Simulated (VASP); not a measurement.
# Ti2O (P-3m1) in VASP: notebook

Ti2O is run at these levels: r2SCAN+U; tasks: single point.

All numbers are computed with VASP 6.6.1; they aren't measurements. Logs are shortened: lines on timing, memory, paths and dates and some standing lists are left out, and cuts for length are marked.

### 1 The cell of the first run

Symmetry: P-3m1, No. 164, trigonal system. Conventional cell: a = 2.969 Å, b = 2.969 Å, c = 5.084 Å, α = 90.00°, β = 90.00°, γ = 120.00°. Within 3.0 Å of Ti (site symmetry 3m) lie 3 O at 2.20 Å and 9 Ti at 2.89 to 2.97 Å. Within 3.0 Å of O (site symmetry -3m) lie 6 Ti at 2.20 Å and 6 O at 2.97 Å.

### 2 Single point, r2SCAN+U (strain +0.000 along x and y, +0.040 along z)

The input, POSCAR:

```
Ti2O
1.0
    2.9688146624      0.0000000000      0.0000000000
   -1.4844073312      2.5710689168      0.0000000000
    0.0000000000      0.0000000000      5.0842900500
Ti O
2 1
Direct
    0.6666666667      0.3333333333      0.2707615662
    0.3333333333      0.6666666667      0.7292384338
    0.0000000000      0.0000000000      0.0000000000
```

The input, INCAR.step1:

```
SYSTEM = Ti2O
ALGO = Normal
EDIFF = 1E-5
ENCUT = 660
GGA = PE
GGA_COMPAT = .False.
ISMEAR = 0
LASPH = .True.
LCHARG = .False.
LDAU = .True.
LDAUJ = 0 0
LDAUL = 2 -1
LDAUTYPE = 2
LDAUU = 4 0
LMAXMIX = 4
LREAL = .False.
LWAVE = .True.
NBANDS = 22
NELM = 200
PREC = Accurate
SIGMA = 0.15
```

The input, INCAR.step2:

```
SYSTEM = Ti2O
ALGO = Normal
EDIFF = 1E-6
ENCUT = 660
GGA_COMPAT = .False.
ISIF = 2
ISMEAR = 0
ISTART = 1
LASPH = .True.
LCHARG = .False.
LDAU = .True.
LDAUJ = 0 0
LDAUL = 2 -1
LDAUPRINT = 1
LDAUTYPE = 2
LDAUU = 4 0
LMAXMIX = 4
LMIXTAU = .True.
LREAL = .False.
LWAVE = .False.
METAGGA = R2SCAN
NBANDS = 22
NELM = 200
PREC = Accurate
SIGMA = 0.15
```

The input, KPOINTS:

```
k-points
0
Gamma
  18 18 10
  0 0 0
```

Potentials or basis: VASP PAW PBE potentials, release 64 (Ti_sv, O).

Run with:

```sh
$ cat potpaw_PBE.64/Ti_sv/POTCAR potpaw_PBE.64/O/POTCAR > POTCAR
$ cp INCAR.step1 INCAR
$ mpirun -np 1 vasp_std > vasp.out
$ cp INCAR.step2 INCAR
$ mpirun -np 1 vasp_std > vasp.out
```

OUTCAR:

```text
SYSTEM = Ti2O
   EDIFF = 1E-6
   ENCUT = 660
   ISIF = 2
   ISMEAR = 0
   ISTART = 1
   LASPH = .True.
   LREAL = .False.
   METAGGA = R2SCAN
   NELM = 200
   PREC = Accurate

 ion  position               nearest neighbor table
   1  0.667  0.333  0.271-   3 2.20   3 2.20   3 2.20   2 2.89   2 2.89   2 2.89
   2  0.333  0.667  0.729-   3 2.20   3 2.20   3 2.20   1 2.89   1 2.89   1 2.89
   3  0.000  0.000  0.000-   1 2.20   2 2.20   1 2.20   2 2.20   1 2.20   2 2.20

  LATTYP: Found a hexagonal cell.
 ALAT       =     2.9688146624
 C/A-ratio  =     1.7125656628

  Lattice vectors:

 A1 = (   2.9688146624,   0.0000000000,   0.0000000000)
 A2 = (  -1.4844073312,   2.5710689168,   0.0000000000)
 A3 = (   0.0000000000,   0.0000000000,   5.0842900500)

Analysis of symmetry for initial positions (statically):
=====================================================================
 Subroutine PRICEL returns:
 Original cell was already a primitive cell.

 Routine SETGRP: Setting up the symmetry group for a
 hexagonal supercell.

 Subroutine GETGRP returns: Found 12 space group operations
 (whereof 12 operations were pure point group operations)
 out of a pool of 24 trial point group operations.

The static configuration has the point symmetry D_3d.

Analysis of symmetry for dynamics (positions and initial velocities):
=====================================================================
 Subroutine PRICEL returns:
 Original cell was already a primitive cell.

 Routine SETGRP: Setting up the symmetry group for a
 hexagonal supercell.

 Subroutine GETGRP returns: Found 12 space group operations
 (whereof 12 operations were pure point group operations)
 out of a pool of 24 trial point group operations.

The dynamic configuration has the point symmetry D_3d.

 Subroutine INISYM returns: Found 12 space group operations
 (whereof 12 operations are pure point group operations),
 and found     1 'primitive' translations

----------------------------------------------------------------------------------------

                                     Primitive cell

  volume of cell :      38.8085

  direct lattice vectors                    reciprocal lattice vectors
     2.968814662  0.000000000  0.000000000     0.336834769  0.194471644  0.000000000
    -1.484407331  2.571068917  0.000000000     0.000000000  0.388943289  0.000000000
     0.000000000  0.000000000  5.084290050     0.000000000  0.000000000  0.196684294

  length of vectors
     2.968814662  2.968814662  5.084290050     0.388943289  0.388943289  0.196684294

  position of ions in fractional coordinates (direct lattice)
     0.666666667  0.333333333  0.270761566
     0.333333333  0.666666667  0.729238434
     0.000000000  0.000000000  0.000000000

  ion indices of the primitive-cell ions
   primitive index   ion index
                 1           1
                 2           2
                 3           3

----------------------------------------------------------------------------------------

 KPOINTS: k-points

Automatic generation of k-mesh.
 Grid dimensions read from file:
 generate k-points for:   18   18   10

 Generating k-lattice:

  Cartesian coordinates                     Fractional coordinates (reciprocal lattice)
[... 85 lines left out ...]
 LDA+U is selected, type is set to LDAUTYPE =  2
   angular momentum for each species LDAUL =     2   -1
   U (eV)           for each species LDAUU =   4.0  0.0
   J (eV)           for each species LDAUJ =   0.0  0.0
   METAGGA = R2SCAN    functional components
   LHFCALC =     F    Hartree Fock is set to
   AEXX    =    0.0000 exact exchange contribution
   IVDW    =     0    specifies the selected vdW correction
   LEPSILON=     F    determine dielectric tensor
   LRPA    =     F    only Hartree local field effects (RPA)
 non-spin polarized calculation
 Gauss-broadening in eV      SIGMA  =   0.15
  energy-cutoff  :      660.00
  volume of cell :       38.81
 maximum number of plane-waves:      1515
 NGX is ok and might be reduce to    28

[... 43 lines left out ...]

  0.1897  0.0000  0.0000  0.0124  0.0000
  0.0000  0.1332  0.0000  0.0000  0.0124
  0.0000  0.0000  0.2109 -0.0000  0.0000
  0.0124  0.0000 -0.0000  0.1332  0.0000
  0.0000  0.0124  0.0000  0.0000  0.1897

 occupancies and eigenvectors

  o =  0.1306  v =  0.2060 -0.0000 -0.0000 -0.9786  0.0000  0.0000  0.0000  0.0000  0.0000  0.0000      0.0000  0.0000  0.0000  0.0000  0.0000  0.0000  0.0000  0.0000  0.0000  0.0000
  o =  0.1306  v =  0.0000  0.0000  0.0000  0.0000  0.0000  0.2060 -0.0000 -0.0000 -0.9786  0.0000      0.0000  0.0000  0.0000  0.0000  0.0000  0.0000  0.0000  0.0000  0.0000  0.0000
  o =  0.1306  v = -0.0000 -0.9786 -0.0000  0.0000  0.2060  0.0000  0.0000  0.0000  0.0000  0.0000      0.0000  0.0000  0.0000  0.0000  0.0000  0.0000  0.0000  0.0000  0.0000  0.0000
  o =  0.1306  v =  0.0000  0.0000  0.0000  0.0000  0.0000 -0.0000 -0.9786 -0.0000  0.0000  0.2060      0.0000  0.0000  0.0000  0.0000  0.0000  0.0000  0.0000  0.0000  0.0000  0.0000
  o =  0.1923  v =  0.0000  0.0000  0.0000  0.0000  0.0000  0.9786 -0.0000  0.0000  0.2060 -0.0000      0.0000  0.0000  0.0000  0.0000  0.0000  0.0000  0.0000  0.0000  0.0000  0.0000
  o =  0.1923  v =  0.9786 -0.0000  0.0000  0.2060 -0.0000  0.0000  0.0000  0.0000  0.0000  0.0000      0.0000  0.0000  0.0000  0.0000  0.0000  0.0000  0.0000  0.0000  0.0000  0.0000
  o =  0.1923  v = -0.0000 -0.2060  0.0000 -0.0000 -0.9786  0.0000  0.0000  0.0000  0.0000  0.0000      0.0000  0.0000  0.0000  0.0000  0.0000  0.0000  0.0000  0.0000  0.0000  0.0000
  o =  0.1923  v =  0.0000  0.0000  0.0000  0.0000  0.0000 -0.0000 -0.2060  0.0000 -0.0000 -0.9786      0.0000  0.0000  0.0000  0.0000  0.0000  0.0000  0.0000  0.0000  0.0000  0.0000
  o =  0.2109  v =  0.0000  0.0000  0.0000  0.0000  0.0000 -0.0000 -0.0000 -1.0000  0.0000 -0.0000      0.0000  0.0000  0.0000  0.0000  0.0000  0.0000  0.0000  0.0000  0.0000  0.0000
  o =  0.2109  v = -0.0000 -0.0000 -1.0000  0.0000 -0.0000  0.0000  0.0000  0.0000  0.0000  0.0000      0.0000  0.0000  0.0000  0.0000  0.0000  0.0000  0.0000  0.0000  0.0000  0.0000

 number of electron      29.9999997 magnetization

 Free energy of the ion-electron system (eV)
  ---------------------------------------------------
  ext. energy  EPLUGINS =         0.00000000
  ---------------------------------------------------
  free energy    TOTEN  =       -31.93789125 eV

  energy without entropy =      -31.92390698  energy(sigma->0) =      -31.93089912

 E-fermi :   9.9376     XC(G=0): -12.8114

 val. band max:        9.9365925120   @ k =   0.1111   0.1111   0.0000
 cond. band min:       9.9394974739   @ k =   0.2778   0.1111   0.4000
 fundamental gap:      0.0029049620
 Fermi energy:         9.9375626718

 k-point     1 :       0.0000    0.0000    0.0000
  band No.  band energies     occupation
      1     -51.0734      2.00000
      2     -50.9921      2.00000
      3     -26.5320      2.00000
      4     -26.0152      2.00000
      5     -25.9781      2.00000
      6     -25.9781      2.00000
[... 589 lines left out ...]
     21      13.0312      0.00000
     22      13.2249      0.00000

 [... further k-points ...]
[... 5 lines left out ...]
  --------------------------------------------------------------------------------------
  -------------------------------------------------------------------------------------
  Total        0.0759081      0.0759081     -2.2956435      0.0000000      0.0000000      0.0000000
  in kB        3.1338028      3.1338028    -94.7737151      0.0000000      0.0000000      0.0000000
  external PRESSURE =     -29.5020365 kB  Pullay stress =       0.0000000 kB

 VOLUME and BASIS-vectors are now :
 -----------------------------------------------------------------------------
  energy-cutoff  :      660.00
  volume of cell :       38.81
      direct lattice vectors                 reciprocal lattice vectors
     2.968814662  0.000000000  0.000000000     0.336834769  0.194471644  0.000000000
    -1.484407331  2.571068917  0.000000000     0.000000000  0.388943289  0.000000000
     0.000000000  0.000000000  5.084290050     0.000000000  0.000000000  0.196684294

 POSITION                                       TOTAL-FORCE (eV/Angst)
 -----------------------------------------------------------------------------------
      1.48441      0.85702      1.37663         0.000000     -0.000000      0.169289
     -0.00000      1.71405      3.70766        -0.000000      0.000000     -0.169289
      0.00000      0.00000      0.00000         0.000000      0.000000      0.000000
 -----------------------------------------------------------------------------------
    total drift:                                0.000000      0.000000      0.000000

  FREE ENERGIE OF THE ION-ELECTRON SYSTEM (eV)
  ---------------------------------------------------
  free  energy   TOTEN  =       -31.9378912478 eV

  energy  without entropy=      -31.9239069836  energy(sigma->0) =      -31.93089912
```

Run time: 56 min. Hardware: 1 thread of Oxide Virtual Turin-like, shared host; peak memory 0.43 GiB.

Results:

- Free energy: -31.9379 eV
- Pressure: -3.0 GPa
- Largest force: 0.169 eV/Å
- Band gap on the k mesh: zero (bands 15 and 16 overlap by 1.04 eV)

Forces in eV/Å, atoms in the order of the input:
```
Ti   0.000  0.000  0.169
Ti   0.000  0.000 -0.169
O    0.000  0.000  0.000
```

Stress tensor (GPa, compression positive):
```
 0.31  0.00  0.00
 0.00  0.31  0.00
 0.00  0.00 -9.48
```

Levels at points of the mesh, in eV from the Fermi level:
| k point | band 12 | band 13 | band 14 | band 15 | band 16 | band 17 | band 18 | band 19 |
| --- | --- | --- | --- | --- | --- | --- | --- | --- |
| (0.00, 0.00, 0.00) | -6.11 | -5.00 | -0.74 | -0.07 | 0.61 | 0.61 | 1.11 | 1.11 |
| (0.50, 0.00, 0.00) | -6.62 | -2.57 | -1.67 | -1.12 | 0.78 | 2.00 | 2.60 | 2.90 |
| (0.00, 0.00, 0.50) | -6.15 | -3.09 | -2.32 | 0.36 | 0.36 | 0.75 | 1.69 | 1.69 |
| (0.50, 0.00, 0.50) | -6.58 | -2.05 | -1.68 | -0.80 | -0.60 | 1.29 | 2.90 | 2.91 |

Eigenvalues of the final occupation matrices:
```tsv
site	spin	trace	eigenvalues
site 1 d	1	0.86	0.13 0.13 0.19 0.19 0.21
site 1 d	2	0.86	0.13 0.13 0.19 0.19 0.21
site 2 d	1	0.86	0.13 0.13 0.19 0.19 0.21
site 2 d	2	0.86	0.13 0.13 0.19 0.19 0.21
```

Caveat: the cell differs from its parent crystal (strain +0.000 along x and y, +0.040 along z); the stress differs along the axes, from -9 to 0 GPa; the PAW data sets were made with another functional, which shifts forces and pressure a little; U without spin polarisation on a metal has little footing.

[end of part 1 of 2]
